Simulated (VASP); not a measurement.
# CdF2 (P1) in VASP: single point with PBEsol

Aim: the single point of CdF2 with PBEsol.

Everything below comes from runs of VASP 6.6.1. Logs are shortened: lines on timing, memory, paths and dates and some standing lists are left out, and cuts for length are marked.

## (1) The cell of the first run

The typed cell holds 3 atoms: a = 3.587 Å, b = 3.737 Å, c = 3.663 Å, α = 62.06°, β = 62.28°, γ = 62.18°.

## (2) Single point, PBEsol (atoms moved at random and the cell strained at random)

Input file INCAR:

```
SYSTEM = CdF2
  PREC = Accurate
  ENCUT = 700
  EDIFF = 1E-6
  ISMEAR = 0
  SIGMA = 0.02
  LREAL = .FALSE.
  LASPH = .TRUE.
  NELM = 120
  ALGO = Normal
  ISIF = 2
  LWAVE = .FALSE.
  LCHARG = .FALSE.
  GGA = PS
  NBANDS = 24
  GGA_COMPAT = .FALSE.
```

Input file KPOINTS:

```
Automatic mesh
0
G
  8 8 8
  0 0 0
```

Input file POSCAR:

```
CdF2
1.0
   -0.0480070800      2.5219881000      2.5497901800
    2.6560415400     -0.1234660200      2.6252491200
    2.6187565800      2.5601620800     -0.0861810600
Cd F
1 2
Direct
   -0.0284279881     -0.0162787676      0.0212008166
    0.3108073497      0.2524406088      0.2241703786
    0.7176224944      0.7638363029      0.7546306607
```

Potentials or basis: VASP PAW PBE potentials, release 64 (Cd_sv_GW, F).

The run is started by

```console
$ cat potpaw_PBE.64/Cd_sv_GW/POTCAR potpaw_PBE.64/F/POTCAR > POTCAR
$ mpirun -np 1 vasp_std > vasp.out
```

OUTCAR:

```text
SYSTEM = CdF2
   PREC = Accurate
   ENCUT = 700
   EDIFF = 1E-6
   ISMEAR = 0
   LREAL = .FALSE.
   LASPH = .TRUE.
   NELM = 120
   ISIF = 2
   GGA = PS

 ion  position               nearest neighbor table
   1  0.972  0.984  0.021-   2 2.00   3 2.18   3 2.25   3 2.25
   2  0.311  0.252  0.224-   1 2.00
   3  0.718  0.764  0.755-   1 2.18   1 2.25   1 2.25

  LATTYP: Found a triclinic cell.
 ALAT       =     6.2718245885
 B/A-ratio  =     0.5718693093
 C/A-ratio  =     0.6082942995
 COS(alpha) =     0.0105024001
 COS(beta)  =     0.3214787192
 COS(gamma) =     0.8499295881

  Lattice vectors:

 A1 = (   2.6080344600,   2.3985220800,   5.1750393000)
 A2 = (  -0.0480070800,   2.5219881000,   2.5497901800)
 A3 = (   0.0372849600,  -2.6836281000,   2.7114301800)

Analysis of symmetry for initial positions (statically):
=====================================================================
 Subroutine PRICEL returns:
 Original cell was already a primitive cell.

 Routine SETGRP: Setting up the symmetry group for a
 triclinic supercell.

 Subroutine GETGRP returns: Found  1 space group operations
 (whereof  1 operations were pure point group operations)
 out of a pool of  2 trial point group operations.

The static configuration has the point symmetry C_1 .

Analysis of symmetry for dynamics (positions and initial velocities):
=====================================================================
 Subroutine PRICEL returns:
 Original cell was already a primitive cell.

 Routine SETGRP: Setting up the symmetry group for a
 triclinic supercell.

 Subroutine GETGRP returns: Found  1 space group operations
 (whereof  1 operations were pure point group operations)
 out of a pool of  2 trial point group operations.

The dynamic configuration has the point symmetry C_1 .

 Subroutine INISYM returns: Found  1 space group operations
 (whereof  1 operations are pure point group operations),
 and found     1 'primitive' translations

----------------------------------------------------------------------------------------

                                     Primitive cell

  volume of cell :      36.4005

  direct lattice vectors                    reciprocal lattice vectors
    -0.048007080  2.521988100  2.549790180    -0.184349509  0.195156107  0.195690039
     2.656041540 -0.123466020  2.625249120     0.185305564 -0.183325340  0.184815327
     2.618756580  2.560162080 -0.086181060     0.190537237  0.189513068 -0.183859272

  length of vectors
     3.586663996  3.736540307  3.663296750     0.332212641  0.319535659  0.325613073

  position of ions in fractional coordinates (direct lattice)
     0.971572012  0.983721232  0.021200817
     0.310807350  0.252440609  0.224170379
     0.717622494  0.763836303  0.754630661

  ion indices of the primitive-cell ions
   primitive index   ion index
                 1           1
                 2           2
                 3           3

----------------------------------------------------------------------------------------

 KPOINTS: Automatic mesh

Automatic generation of k-mesh.
 Grid dimensions read from file:
 generate k-points for:    8    8    8

 Generating k-lattice:

  Cartesian coordinates                     Fractional coordinates (reciprocal lattice)
    -0.023043689  0.024394513  0.024461255     0.125000000  0.000000000 -0.000000000
     0.023163196 -0.022915668  0.023101916     0.000000000  0.125000000  0.000000000
     0.023817155  0.023689134 -0.022982409    -0.000000000 -0.000000000  0.125000000

  Length of vectors
     0.041526580  0.039941957  0.040701634

  Shift w.r.t. Gamma in fractional coordinates (k-lattice)
     0.000000000  0.000000000  0.000000000

 Subroutine IBZKPT returns following result:
 ===========================================

 Found    260 irreducible k-points:

 Following reciprocal coordinates:
            Coordinates               Weight
  0.000000  0.000000  0.000000      1.000000
  0.125000  0.000000  0.000000      2.000000
  0.250000  0.000000  0.000000      2.000000
  0.375000 -0.000000 -0.000000      2.000000
  0.500000  0.000000  0.000000      1.000000
 -0.000000  0.125000 -0.000000      2.000000
[... 16 lines left out ...]
  0.125000  0.375000 -0.000000      2.000000
  0.250000  0.375000 -0.000000      2.000000
 [... further k-points ...]
   k-points           NKPTS =    260   k-points in BZ     NKDIM =    260   number of bands    NBANDS=     24
   number of dos      NEDOS =    301   number of ions     NIONS =      3
   total plane-waves  NPLWV =  32768
   dimension x,y,z NGX =    32 NGY =   32 NGZ =   32
   dimension x,y,z NGXF=    64 NGYF=   64 NGZF=   64
   ions per type =               1   2
   NGX,Y,Z   is equivalent  to a cutoff of  14.83, 14.24, 14.52 a.u.
   NGXF,Y,Z  is equivalent  to a cutoff of  29.66, 28.47, 29.04 a.u.
 SYSTEM =  CdF2
   PREC   = accura    normal or accurate (medium, high low for compatibility)
   ISTART =      0    job   : 0-new  1-cont  2-samecut
   ICHARG =      2    charge: 1-file 2-atom 10-const
   ISPIN  =      1    spin polarized calculation?
   LNONCOLLINEAR =      F non collinear calculations
   LSORBIT =      F    spin-orbit coupling
   LASPH  =      T    aspherical Exc in radial PAW
   ENCUT  =  700.0 eV  51.45 Ry    7.17 a.u.   7.74  8.06  7.90*2*pi/ulx,y,z
   NELM   =    120;   NELMIN=  2; NELMDL= -5     # of ELM steps
   EDIFF  = 0.1E-05   stopping-criterion for ELM
   LREAL  =      F    real-space projection
   EDIFFG = 0.1E-04   stopping-criterion for IOM
   NSW    =      0    number of steps for IOM
   IBRION =     -1    ionic relax: 0-MD 1-quasi-New 2-CG
   NFREE  =      0    steps in history (QN), initial steepest desc. (CG)
   ISIF   =      2    stress and relaxation
   ISYM   =      2    0-nonsym 1-usesym 2-fastsym
   POTIM  = 0.5000    time-step for ionic-motion
   TEBEG  =    0.0;   TEEND  =   0.0 temperature during run
   PSTRESS=    0.0 pullay stress
   NELECT =      34.0000    total number of electrons
   NUPDOWN=      -1.0000    fix difference up-down
   EMIN   =  10.00;   EMAX   =-10.00  energy-range for DOS
   EFERMI =   0.00;   METHOD = LEGACY
   ISMEAR =     0;   SIGMA  =   0.02  broadening in eV -4-tet -1-fermi 0-gaus
   EFERMI_NEDOS =   21; number of points for ismear=-14 and -15
   IALGO  =     38    algorithm
   IMIX   =      4    mixing-type and parameters
     AMIX     =   0.40;   BMIX     =  1.00
     AMIX_MAG =   1.60;   BMIX_MAG =  1.00
  volume/ion in A,a.u.               =      12.13        81.88
  Fermi-wavevector in a.u.,A,eV,Ry     =   1.600289  3.024108 34.843512  2.560926
  Thomas-Fermi vector in A             =   2.697448
   LORBIT       =      0    0 simple, 1 ext, 2 COOP (PROOUT), +10 PAW based schemes
   GGA     = PS    functional components
   LHFCALC =     F    Hartree Fock is set to
   AEXX    =    0.0000 exact exchange contribution
   IVDW    =     0    specifies the selected vdW correction
   LEPSILON=     F    determine dielectric tensor
   LRPA    =     F    only Hartree local field effects (RPA)
 non-spin polarized calculation
 Gauss-broadening in eV      SIGMA  =   0.02
  energy-cutoff  :      700.00
  volume of cell :       36.40
 maximum number of plane-waves:      1547
   NGX = 15   NGY = 17   NGZ = 15

 number of electron      34.0000003 magnetization

 Free energy of the ion-electron system (eV)
  ---------------------------------------------------
  ext. energy  EPLUGINS =         0.00000000
  ---------------------------------------------------
  free energy    TOTEN  =       -11.27551231 eV

  energy without entropy =      -11.27551231  energy(sigma->0) =      -11.27551231

 E-fermi :   1.5863     XC(G=0): -11.2530

 val. band max:        1.4617973230   @ k =   0.1250  -0.3750   0.2500
 cond. band min:       4.4366096875   @ k =   0.0000   0.0000   0.0000
 fundamental gap:      2.9748123646
 Fermi energy:         1.5862551112

 k-point     1 :       0.0000    0.0000    0.0000
  band No.  band energies     occupation
      1     -96.9459      2.00000
      2     -58.1110      2.00000
      3     -58.0900      2.00000
      4     -58.0465      2.00000
      5     -20.0254      2.00000
      6     -18.6002      2.00000
[... 16 lines left out ...]
     23      20.9559      0.00000
     24      21.4825      0.00000

 k-point     2 :       0.1250    0.0000    0.0000
  band No.  band energies     occupation
      1     -96.9459      2.00000
      2     -58.1111      2.00000
      3     -58.0902      2.00000
      4     -58.0471      2.00000
      5     -19.9620      2.00000
      6     -18.6534      2.00000
[... 16 lines left out ...]
     23      20.7435      0.00000
     24      21.1240      0.00000

 k-point     3 :       0.2500    0.0000    0.0000
  band No.  band energies     occupation
      1     -96.9458      2.00000
      2     -58.1113      2.00000
      3     -58.0906      2.00000
      4     -58.0488      2.00000
      5     -19.7964      2.00000
      6     -18.7896      2.00000
[... 16 lines left out ...]
     23      20.5512      0.00000
     24      21.7717      0.00000

 k-point     4 :       0.3750   -0.0000   -0.0000
  band No.  band energies     occupation
      1     -96.9458      2.00000
      2     -58.1115      2.00000
      3     -58.0911      2.00000
      4     -58.0504      2.00000
      5     -19.5965      2.00000
      6     -18.9527      2.00000
[... 16 lines left out ...]
     23      20.1795      0.00000
     24      21.3973      0.00000

 k-point     5 :       0.5000    0.0000    0.0000
  band No.  band energies     occupation
      1     -96.9457      2.00000
      2     -58.1115      2.00000
      3     -58.0913      2.00000
      4     -58.0511      2.00000
      5     -19.4869      2.00000
      6     -19.0449      2.00000
[... 451 lines left out ...]
 k-point    22 :      -0.0000    0.3750   -0.0000
  band No.  band energies     occupation
      1     -96.9458      2.00000
      2     -58.1127      2.00000
      3     -58.0908      2.00000
      4     -58.0475      2.00000
      5     -19.5778      2.00000
      6     -19.0152      2.00000
[... 16 lines left out ...]
     23      20.5464      0.00000
     24      21.2095      0.00000

 k-point    23 :       0.1250    0.3750   -0.0000
  band No.  band energies     occupation
      1     -96.9458      2.00000
      2     -58.1127      2.00000
      3     -58.0910      2.00000
      4     -58.0475      2.00000
      5     -19.6217      2.00000
      6     -18.9683      2.00000
[... 16 lines left out ...]
     23      21.4486      0.00000
     24      22.7848      0.00000

 k-point    24 :       0.2500    0.3750   -0.0000
  band No.  band energies     occupation
      1     -96.9458      2.00000
      2     -58.1127      2.00000
      3     -58.0915      2.00000
      4     -58.0481      2.00000
      5     -19.5934      2.00000
      6     -18.9737      2.00000
[... 16 lines left out ...]
     23      22.1496      0.00000
     24      22.5922      0.00000

 [... further k-points ...]
[... 5 lines left out ...]
  --------------------------------------------------------------------------------------
  -------------------------------------------------------------------------------------
  Total        3.1385120      3.6293028      2.9775331     -0.8835238      1.2104446     -0.9125100
  in kB      138.1422321    159.7444907    131.0567179    -38.8884749     53.2779632    -40.1643119
  external PRESSURE =     142.9811469 kB  Pullay stress =       0.0000000 kB

 VOLUME and BASIS-vectors are now :
 -----------------------------------------------------------------------------
  energy-cutoff  :      700.00
  volume of cell :       36.40
      direct lattice vectors                 reciprocal lattice vectors
    -0.048007080  2.521988100  2.549790180    -0.184349509  0.195156107  0.195690039
     2.656041540 -0.123466020  2.625249120     0.185305564 -0.183325340  0.184815327
     2.618756580  2.560162080 -0.086181060     0.190537237  0.189513068 -0.183859272

 POSITION                                       TOTAL-FORCE (eV/Angst)
 -----------------------------------------------------------------------------------
      2.62168      2.38311      5.05799        -0.970986      1.212006      1.626181
      1.24262      1.32660      1.43589         1.485656     -1.521923     -1.686236
      3.97052      3.64750      3.77001        -0.514670      0.309917      0.060055
 -----------------------------------------------------------------------------------
    total drift:                                0.000491      0.000160     -0.000663

  FREE ENERGIE OF THE ION-ELECTRON SYSTEM (eV)
  ---------------------------------------------------
  free  energy   TOTEN  =       -11.2755123147 eV

  energy  without entropy=      -11.2755123147  energy(sigma->0) =      -11.27551231
```

Run time: 3.2 min. Hardware: 1 thread of Intel Xeon Platinum 8488C (Sapphire Rapids), shared host; peak memory 0.48 GiB.

What came out:

| Quantity | Value |
| --- | --- |
| Free energy | -11.2755 eV |
| Pressure | 14.3 GPa |
| Largest force | 2.714 eV/Å |
| Band gap on the k mesh | 2.97 eV (least direct gap 3.19 eV) |

Forces in eV/Å, atoms in the order of the input:
```
Cd  -0.971  1.212  1.626
F    1.486 -1.522 -1.686
F   -0.515  0.310  0.060
```

Caveat: the cell differs from its parent crystal (atoms moved at random and the cell strained at random); the cell stands under pressure; the PAW data sets were made with another functional, which shifts forces and pressure a little.
